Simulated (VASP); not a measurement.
Input of a VASP 6.6.1 run:

File INCAR:

```
ALGO = Normal
EDIFF = 1E-6
ENCUT = 500
GGA = PS
GGA_COMPAT = False
ISIF = 2
ISMEAR = 0
LASPH = True
LCHARG = True
LELF = True
LREAL = False
LVHAR = True
LWAVE = False
NBANDS = 21
NELM = 120
PREC = Accurate
SIGMA = 0.1
```

Contents of KPOINTS:

```
k-points
0
Gamma
  14 14 14
```

POSCAR

```
Ge
1.0
    0.0000000000      2.8378823294      2.8378823294
    2.8378823294      0.0000000000      2.8378823294
    2.8378823294      2.8378823294      0.0000000000
Ge
2
Direct
    0.7500000000      0.7500000000      0.7500000000
    0.5000000000      0.5000000000      0.5000000000
```

Potentials or basis: VASP PAW PBE potentials, release 64 (Ge_d).

Run with:

```bash
$ cat potpaw_PBE.64/Ge_d/POTCAR > POTCAR
$ mpirun -np 1 vasp_std > vasp.out
```

**Question.** Estimate the pressure.

**Answer.** -0.5 GPa.

**Question.** What does it give for the band gap on the k mesh?

**Answer.** Zero (filled and empty bands touch).

Caveat: semilocal functionals underestimate gaps, and a narrow one can read as zero; the PAW data sets were made with another functional, which shifts forces and pressure a little.

The PBEsol single point behind this (2 atoms in its input) took 2 min (wall time) on one MPI rank of Intel Xeon 8481C. The host was shared with other jobs, which can slow a run.
